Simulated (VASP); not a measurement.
# H18SO8 in VASP: further runs

The runs below take H18SO8 through single point, with PBE+D3(BJ).

All numbers are computed with VASP 6.6.1; they aren't measurements. Logs are shortened: lines on timing, memory, paths and dates and some standing lists are left out, and cuts for length are marked.

### Step 1. The cell of the first run

The cell holds a disordered packing, 27 atoms: a = 5.767 Å, b = 5.767 Å, c = 5.767 Å, α = 90.00°, β = 90.00°, γ = 90.00°.

### Step 2. Single point, PBE+D3(BJ)

Contents of INCAR:

```
PREC = Accurate ; ENCUT = 520
EDIFF = 1E-6 ; ISMEAR = -1
SIGMA = 0.02 ; LREAL = False
LASPH = True ; NELM = 120
ALGO = Normal ; ISIF = 2
LWAVE = False ; LCHARG = True
GGA = PE ; IVDW = 12
LELF = True ; LVHAR = True
NBANDS = 55 ; GGA_COMPAT = False
```

Contents of KPOINTS:

```
Automatic mesh
0
Gamma
  1 1 1
```

Contents of POSCAR:

```
H18SO8
1.0
    5.7665580000      0.0000000000      0.0000000000
    0.0000000000      5.7665580000      0.0000000000
    0.0000000000      0.0000000000      5.7665580000
O H S
8 18 1
Direct
    0.6233874696      0.7270368216      0.2084779170
    0.0164569575      1.0192041769      0.2030500690
    0.3303530460      0.7036953413      0.7228402107
    0.8994793775     -0.0028266429      0.7808817669
    0.6766254670      0.4843443871      0.5273162951
    0.4698123213      0.1649857679      0.7524592660
    0.4591820632      0.1008400505      0.2895661502
    0.8639469160      0.5486982009      0.9182253955
    0.5589122662      0.8913289349      0.2320274937
    0.6498850788      0.6442317930      0.0576773874
    0.1683153105      1.0234181292      0.2909361182
   -0.0928630216      0.9228555405      0.2757971046
    0.1969979319      0.6723768321      0.6236996142
    0.4552455728      0.6242545380      0.6355957922
    0.7297247335      0.0317347021      0.8073620347
    0.9727466541      0.0191795522      0.9394859117
    0.6672611287      0.5905082373      0.3802788422
    0.7341120995      0.3334918334      0.4848472867
    0.4105568695      0.3034392440      0.8098071675
    0.3654866560      0.0344399553      0.7837257511
    0.4613323927      0.1431009625      0.4565461754
    0.4266669996      0.2705253290      0.2293395818
    0.7954485154      0.4841362907      0.7709625048
    0.8864386693      0.7043369719      0.8597156224
    0.2067611216      0.5893983898      0.0493361898
    0.0424169843      0.3639259329      0.2094663749
    0.2185359100      0.5136166150      0.2731265341
```

Potentials or basis: VASP PAW PBE potentials, release 64 (O, H, S).

The run is started by

```bash
> cat potpaw_PBE.64/O/POTCAR potpaw_PBE.64/H/POTCAR potpaw_PBE.64/S/POTCAR > POTCAR
> mpirun -np 1 vasp_gam > vasp.out
```

OUTCAR:

```text
PREC = Accurate
   ENCUT = 520
   EDIFF = 1E-6
   ISMEAR = -1
   LREAL = False
   LASPH = True
   NELM = 120
   ISIF = 2
   GGA = PE
   IVDW = 12
 IVDW          = 12

 ion  position               nearest neighbor table
   1  0.623  0.727  0.208-  10 1.00   9 1.03  17 1.29
   2  0.016  0.019  0.203-  12 0.94  11 1.01
   3  0.330  0.704  0.723-  13 0.98  14 0.99
   4  0.899  0.997  0.781-  15 1.01  16 1.02
   5  0.677  0.484  0.527-  18 0.96  17 1.05
   6  0.470  0.165  0.752-  19 0.93  20 0.98
   7  0.459  0.101  0.290-  21 0.99  22 1.06   9 1.38
   8  0.864  0.549  0.918-  24 0.97  23 1.01
   9  0.559  0.891  0.232-   1 1.03   7 1.38
  10  0.650  0.644  0.058-   1 1.00
  11  0.168  0.023  0.291-   2 1.01
  12  0.907  0.923  0.276-   2 0.94
  13  0.197  0.672  0.624-   3 0.98
  14  0.455  0.624  0.636-   3 0.99
  15  0.730  0.032  0.807-   4 1.01
  16  0.973  0.019  0.939-   4 1.02
  17  0.667  0.591  0.380-   5 1.05   1 1.29
  18  0.734  0.333  0.485-   5 0.96
  19  0.411  0.303  0.810-   6 0.93
  20  0.365  0.034  0.784-   6 0.98
  21  0.461  0.143  0.457-   7 0.99
  22  0.427  0.271  0.229-   7 1.06
  23  0.795  0.484  0.771-   8 1.01
  24  0.886  0.704  0.860-   8 0.97
  25  0.207  0.589  0.049-  27 1.36
  26  0.042  0.364  0.209-  27 1.38
  27  0.219  0.514  0.273-  25 1.36  26 1.38

  LATTYP: Found a simple cubic cell.
 ALAT       =     5.7665580000

  Lattice vectors:

 A1 = (   5.7665580000,   0.0000000000,   0.0000000000)
 A2 = (   0.0000000000,   5.7665580000,   0.0000000000)
 A3 = (   0.0000000000,   0.0000000000,   5.7665580000)

Analysis of symmetry for initial positions (statically):
=====================================================================
 Subroutine PRICEL returns:
 Original cell was already a primitive cell.

 Routine SETGRP: Setting up the symmetry group for a
 simple cubic supercell.

 Subroutine GETGRP returns: Found  1 space group operations
 (whereof  1 operations were pure point group operations)
 out of a pool of 48 trial point group operations.

The static configuration has the point symmetry C_1 .

Analysis of symmetry for dynamics (positions and initial velocities):
=====================================================================
 Subroutine PRICEL returns:
[... 135 lines left out ...]
   EDIFF  = 0.1E-05   stopping-criterion for ELM
   LREAL  =      F    real-space projection
   EDIFFG = 0.1E-04   stopping-criterion for IOM
   NSW    =      0    number of steps for IOM
   IBRION =     -1    ionic relax: 0-MD 1-quasi-New 2-CG
   NFREE  =      0    steps in history (QN), initial steepest desc. (CG)
   ISIF   =      2    stress and relaxation
   ISYM   =      2    0-nonsym 1-usesym 2-fastsym
   POTIM  = 0.5000    time-step for ionic-motion
   TEBEG  =    0.0;   TEEND  =   0.0 temperature during run
   PSTRESS=    0.0 pullay stress
   NELECT =      72.0000    total number of electrons
   NUPDOWN=      -1.0000    fix difference up-down
   EMIN   =  10.00;   EMAX   =-10.00  energy-range for DOS
   EFERMI =   0.00;   METHOD = LEGACY
   ISMEAR =    -1;   SIGMA  =   0.02  broadening in eV -4-tet -1-fermi 0-gaus
   EFERMI_NEDOS =   21; number of points for ismear=-14 and -15
   IALGO  =     38    algorithm
   IMIX   =      4    mixing-type and parameters
     AMIX     =   0.40;   BMIX     =  1.00
     AMIX_MAG =   1.60;   BMIX_MAG =  1.00
  volume/ion in A,a.u.               =       7.10        47.93
  Fermi-wavevector in a.u.,A,eV,Ry     =   1.181052  2.231865 18.978545  1.394884
  Thomas-Fermi vector in A             =   2.317333
   LORBIT       =      0    0 simple, 1 ext, 2 COOP (PROOUT), +10 PAW based schemes
   GGA     = PE    functional components
   LHFCALC =     F    Hartree Fock is set to
   AEXX    =    0.0000 exact exchange contribution
   IVDW    =    12    specifies the selected vdW correction
   LEPSILON=     F    determine dielectric tensor
   LRPA    =     F    only Hartree local field effects (RPA)
 non-spin polarized calculation
  energy-cutoff  :      520.00
  volume of cell :      191.76
 maximum number of plane-waves:      2569
 NGX is ok and might be reduce to    42
   NGX = 21   NGY = 21   NGZ = 21

 number of electron      72.0000000 magnetization

 Free energy of the ion-electron system (eV)
  ---------------------------------------------------
  ext. energy  EPLUGINS =         0.00000000
  ---------------------------------------------------
  free energy    TOTEN  =      -124.50802692 eV

  energy without entropy =     -124.50802692  energy(sigma->0) =     -124.50802692

 E-fermi :  -0.1143     XC(G=0):  -8.5647

 val. band max:       -0.6127574303   @ k =   0.0000   0.0000   0.0000
 cond. band min:       3.7301053980   @ k =   0.0000   0.0000   0.0000
 fundamental gap:      4.3428628283
 Fermi energy:        -0.1143074986

 k-point     1 :       0.0000    0.0000    0.0000
  band No.  band energies     occupation
      1     -21.2492      2.00000
      2     -20.6686      2.00000
      3     -20.2928      2.00000
      4     -19.9871      2.00000
      5     -19.8986      2.00000
      6     -19.3824      2.00000
[... 40 lines left out ...]
     47       9.6473      0.00000
     48       9.6733      0.00000
 [bands above 48 left out]

------------------------ aborting loop because EDIFF is reached ----------------------------------------

 Edisp (eV)   -1.60203

 E8    (eV) :    -0.3610

  FORCE on cell =-STRESS in cart. coord.  units (eV):
  Direction    XX          YY          ZZ          XY          YZ          ZX
  --------------------------------------------------------------------------------------
  -------------------------------------------------------------------------------------
  Total       8.97532    13.83189    12.12373    -0.43535    -1.31508    -0.24991
  in kB      74.99124   115.56917   101.29705    -3.63745   -10.98789    -2.08809
  external pressure =       97.29 kB  Pullay stress =        0.00 kB

 VOLUME and BASIS-vectors are now :
 -----------------------------------------------------------------------------
  energy-cutoff  :      520.00
  volume of cell :      191.76
      direct lattice vectors                 reciprocal lattice vectors
     5.766558000  0.000000000  0.000000000     0.173413672  0.000000000  0.000000000
     0.000000000  5.766558000  0.000000000     0.000000000  0.173413672  0.000000000
     0.000000000  0.000000000  5.766558000     0.000000000  0.000000000  0.173413672

 POSITION                                       TOTAL-FORCE (eV/Angst)
 -----------------------------------------------------------------------------------
      3.59480      4.19250      1.20220        -0.211772      0.719044      0.050271
      0.09490      0.11074      1.17090         1.959914      1.222999      0.105821
      1.90500      4.05790      4.16830        -0.062472      0.547227      0.239993
      5.18690      5.75026      4.50300        -0.909918     -0.263801      0.215381
      3.90180      2.79300      3.04080         0.535295     -0.509849      0.817610
      2.70920      0.95140      4.33910         0.558189     -2.042924     -0.756038
[... 19 lines left out ...]
      0.24460      2.09860      1.20790         0.462135      0.599752      0.580269
      1.26020      2.96180      1.57500        -1.203247     -0.858834     -1.460268
 -----------------------------------------------------------------------------------
    total drift:                               -0.000352     -0.000489      0.000213

  FREE ENERGIE OF THE ION-ELECTRON SYSTEM (eV)
  ---------------------------------------------------
  free  energy   TOTEN  =      -126.1100599678 eV

  energy  without entropy=     -126.1100599678  energy(sigma->0) =     -126.11005997
```

OSZICAR:

```text
N       E                     dE             d eps       ncg     rms          rms(c)
DAV:   1     0.607299033253E+03    0.60730E+03   -0.41932E+04   110   0.127E+03
DAV:   2    -0.764903730091E+02   -0.68379E+03   -0.64685E+03   133   0.311E+02
DAV:   3    -0.135506784984E+03   -0.59016E+02   -0.58508E+02   132   0.969E+01
DAV:   4    -0.136508181542E+03   -0.10014E+01   -0.99845E+00   132   0.135E+01
DAV:   5    -0.136518850110E+03   -0.10669E-01   -0.10666E-01   140   0.146E+00    0.236E+01
DAV:   6    -0.124783357689E+03    0.11735E+02   -0.34556E+01   132   0.268E+01    0.926E+00
DAV:   7    -0.124600060450E+03    0.18330E+00   -0.20262E+00   132   0.605E+00    0.652E+00
DAV:   8    -0.124503774232E+03    0.96286E-01   -0.29681E-01   140   0.292E+00    0.161E+00
DAV:   9    -0.124504206174E+03   -0.43194E-03   -0.48583E-02   140   0.111E+00    0.420E-01
DAV:  10    -0.124507101006E+03   -0.28948E-02   -0.73180E-03   124   0.357E-01    0.191E-01
DAV:  11    -0.124507837601E+03   -0.73660E-03   -0.89921E-04   132   0.183E-01    0.565E-02
DAV:  12    -0.124507965371E+03   -0.12777E-03   -0.14895E-04   140   0.711E-02    0.373E-02
DAV:  13    -0.124508021865E+03   -0.56494E-04   -0.72861E-05   124   0.476E-02    0.128E-02
DAV:  14    -0.124508026572E+03   -0.47065E-05   -0.14024E-05   132   0.254E-02    0.531E-03
DAV:  15    -0.124508026917E+03   -0.34518E-06   -0.37539E-06   124   0.906E-03
   1 F= -.12611006E+03 E0= -.12611006E+03  d E =-.155609E-10
```

stdout:

```text
POSCAR found type information on POSCAR O H S
 POSCAR found :  3 types and      27 ions
 scaLAPACK will be used
 -----------------------------------------------------------------------------
|                                                                             |
|                                                                             |
|     You have a (more or less) 'large supercell' and for larger cells it     |
|     might be more efficient to use real-space projection operators.         |
|     Therefore, try LREAL= Auto in the INCAR file.                           |
|     Mind: For very accurate calculation, you might also keep the            |
|     reciprocal projection scheme (i.e. LREAL=.FALSE.).                      |
|                                                                             |
 -----------------------------------------------------------------------------

 LDA part: xc-table for (Slater+PW92), standard interpolation
 POSCAR, INCAR and KPOINTS ok, starting setup
 FFT: planning ... GRIDC
 FFT: planning ... GRID_SOFT
 FFT: planning ... GRID
 WAVECAR not read
 entering main loop
```

It took 15 s on 1 thread of Intel Xeon 6975P-C (Granite Rapids), shared host; peak memory 0.35 GiB.

Results:

- Free energy: -126.1101 eV
- Pressure: 9.7 GPa
- Largest force: 2.313 eV/Å
- Dispersion energy per atom: -0.059 eV

Forces on the atoms (eV/Å):
```
O   -0.212  0.719  0.050
O    1.960  1.223  0.106
O   -0.062  0.547  0.240
O   -0.910 -0.264  0.215
O    0.535 -0.510  0.818
O    0.558 -2.043 -0.756
O   -0.064  1.481  0.738
O   -0.645 -1.486 -0.703
H   -0.039 -0.297 -0.695
H    0.566  0.599  0.170
H   -0.972 -0.159 -0.788
H   -1.024 -1.321  0.705
H   -0.169  0.282  0.180
H    0.225 -0.063  0.236
H    1.407  0.141 -0.306
H   -0.498 -0.020 -0.658
H    0.194  0.205 -0.246
H    0.097 -0.364 -0.175
H   -1.011  1.823  0.848
H   -0.187 -0.112  0.102
H    0.182 -0.533  0.072
H   -0.165 -1.106  0.122
H    0.288  0.053  0.352
H    0.421  1.298 -0.148
H    0.265  0.166  0.401
H    0.462  0.600  0.580
S   -1.203 -0.859 -1.460
```

Levels at points of the mesh, in eV from the Fermi level:
```tsv
k point	band 34	band 35	band 36	band 37	band 38	band 39
(0.00, 0.00, 0.00)	-1.15	-0.93	-0.50	3.84	5.16	6.60
```

Caveat: the k points lie up to 1.09 Å⁻¹ apart; the atoms stand as in a frame of molecular dynamics.

### Step 3. Single point, PBE+D3(BJ)

This run uses another cell than the first one, of 7.31 Å³/atom.

Contents of INCAR:

```
PREC = Accurate
ENCUT = 520
EDIFF = 1E-6
ISMEAR = -1
SIGMA = 0.02
LREAL = F
LASPH = T
NELM = 120
ALGO = Normal
ISIF = 2
LWAVE = F
LCHARG = T
GGA = PE
IVDW = 12
LELF = T
LVHAR = T
NBANDS = 55
GGA_COMPAT = F
```

Contents of KPOINTS:

```
regular mesh
0
Gamma
  1 1 1
```

Contents of POSCAR:

```
H18SO8
1.0
    5.8212700000      0.0000000000      0.0000000000
    0.0000000000      5.8212700000      0.0000000000
    0.0000000000      0.0000000000      5.8212700000
O H S
8 18 1
Direct
    0.6449795320      0.7088487564      0.1126558294
   -0.0478246156      1.0038015759      0.2350346230
    0.3729254956      0.7914424172      0.8083287667
    0.8563079878      0.0397164193      0.6490851653
    0.7168710608      0.4492490470      0.4918170777
    0.2628807803      0.2190071926      0.9287664032
    0.4158027372      0.1020911244      0.4880378337
    0.9559254252      0.6564203344      0.7813415286
    0.5289052045      0.7709486074      0.0003607460
    0.7837808588      0.6857266541      0.0052394065
    0.0656042410      0.8854940589      0.2632071696
   -0.1786895299      0.9074652095      0.1694303820
    0.2395868943      0.6803498206      0.8103729942
    0.3844006548      0.8352816482      0.6487244192
    0.8760803055      0.0386685380      0.4723196141
    0.7018743333      0.0549364658      0.6784945553
    0.6543073934      0.5314476051      0.3493052203
    0.6072901618      0.3181092786      0.4964380625
    0.1073992445      0.1711653986      0.9661293841
    0.3223523389      0.0645048245      0.8944783527
    0.3271966427      0.2350518014      0.5610631357
    0.3860669579      0.1076740986      0.3235032905
    0.8813368904      0.5573869620      0.6652672011
    0.9357580047      0.8162995360      0.7243951921
    0.3042978594      0.4180359269      0.1640020133
   -0.0030577520      0.4095154494      0.2526424646
    0.1834994769      0.5455510567      0.3196553329
```

Potentials or basis: VASP PAW PBE potentials, release 64 (O, H, S).

The run is started by

```bash
> cat potpaw_PBE.64/O/POTCAR potpaw_PBE.64/H/POTCAR potpaw_PBE.64/S/POTCAR > POTCAR
> mpirun -np 1 vasp_gam > vasp.out
```

OUTCAR:

```text
PREC = Accurate
   ENCUT = 520
   EDIFF = 1E-6
   ISMEAR = -1
   LREAL = F
   LASPH = T
   NELM = 120
   ISIF = 2
   GGA = PE
   IVDW = 12
 IVDW          = 12

 ion  position               nearest neighbor table
   1  0.645  0.709  0.113-   9 1.01  10 1.03
   2  0.952  0.004  0.235-  11 0.97  12 1.02
   3  0.373  0.791  0.808-  14 0.97  13 1.01
[... 302 lines left out ...]
  -------------------------------------------------------------------------------------
  Total      11.04657     8.36227     7.14553    -2.21440    -2.10255     0.47647
  in kB      89.71904    67.91746    58.03523   -17.98509   -17.07673     3.86984
  external pressure =       71.89 kB  Pullay stress =        0.00 kB

 VOLUME and BASIS-vectors are now :
 -----------------------------------------------------------------------------
  energy-cutoff  :      520.00
  volume of cell :      197.27
      direct lattice vectors                 reciprocal lattice vectors
     5.821270000  0.000000000  0.000000000     0.171783820  0.000000000  0.000000000
     0.000000000  5.821270000  0.000000000     0.000000000  0.171783820  0.000000000
     0.000000000  0.000000000  5.821270000     0.000000000  0.000000000  0.171783820

 POSITION                                       TOTAL-FORCE (eV/Angst)
 -----------------------------------------------------------------------------------
      3.75460      4.12640      0.65580         1.347032      0.484245      0.179508
      5.54287      0.02213      1.36820        -0.724552      0.637305     -0.868883
      2.17090      4.60720      4.70550        -0.598417     -0.419508     -0.010928
      4.98480      0.23120      3.77850         2.675588      0.179358     -0.630758
      4.17310      2.61520      2.86300        -1.731319      0.000542     -1.590595
      1.53030      1.27490      5.40660         0.227698      0.008793      0.029933
[... 19 lines left out ...]
      5.80347      2.38390      1.47070         0.832722      0.920935      0.645630
      1.06820      3.17580      1.86080        -0.410849     -1.205990     -0.637080
 -----------------------------------------------------------------------------------
    total drift:                               -0.001049      0.000123     -0.000331

  FREE ENERGIE OF THE ION-ELECTRON SYSTEM (eV)
  ---------------------------------------------------
  free  energy   TOTEN  =      -127.3552123942 eV

  energy  without entropy=     -127.3552123942  energy(sigma->0) =     -127.35521239
```

stdout:

```text
POSCAR found type information on POSCAR O H S
 POSCAR found :  3 types and      27 ions
 scaLAPACK will be used
 -----------------------------------------------------------------------------
|                                                                             |
|                                                                             |
|     You have a (more or less) 'large supercell' and for larger cells it     |
|     might be more efficient to use real-space projection operators.         |
|     Therefore, try LREAL= Auto in the INCAR file.                           |
|     Mind: For very accurate calculation, you might also keep the            |
|     reciprocal projection scheme (i.e. LREAL=.FALSE.).                      |
|                                                                             |
 -----------------------------------------------------------------------------

 LDA part: xc-table for (Slater+PW92), standard interpolation
 POSCAR, INCAR and KPOINTS ok, starting setup
 FFT: planning ... GRIDC
 FFT: planning ... GRID_SOFT
 FFT: planning ... GRID
 WAVECAR not read
 entering main loop
```

It took 16 s on 1 thread of Intel Xeon 6975P-C (Granite Rapids), shared host; peak memory 0.31 GiB.

What came out:

```yaml
Free_energy: -127.3552 eV
Pressure: 7.2 GPa
Largest_force: 2.756 eV/Å
Dispersion_energy_per_atom: -0.058 eV
```

Forces in eV/Å, atoms in the order of the input:
```
O    1.347  0.484  0.180
O   -0.725  0.637 -0.869
O   -0.598 -0.420 -0.011
O    2.676  0.179 -0.631
O   -1.731  0.001 -1.591
O    0.228  0.009  0.030
O   -0.492  0.816  0.255
O    1.041 -1.085  1.474
H   -0.025 -0.644 -0.133
H   -0.642 -0.742 -0.200
H    0.639 -0.645 -0.041
H    0.000  0.272  0.497
H   -0.217  0.330  0.152
H    0.313  0.369 -0.532
H    0.002  0.251  0.834
H   -2.709  0.224  0.452
H    0.820  0.087  0.904
H    0.779  0.253  0.348
H   -0.536  0.328  0.148
H    0.254 -0.280 -0.187
H    0.089 -1.196 -0.730
H   -0.146  0.124  0.037
H   -0.443 -0.280  0.021
H   -0.417  0.691 -0.229
H    0.071  0.521 -0.187
H    0.833  0.921  0.646
S   -0.411 -1.206 -0.637
```

Stress tensor (GPa, compression positive):
```
 8.97 -1.80  0.39
-1.80  6.79 -1.71
 0.39 -1.71  5.80
```

Caveat: the k points lie up to 1.08 Å⁻¹ apart; the atoms stand as in a frame of molecular dynamics.
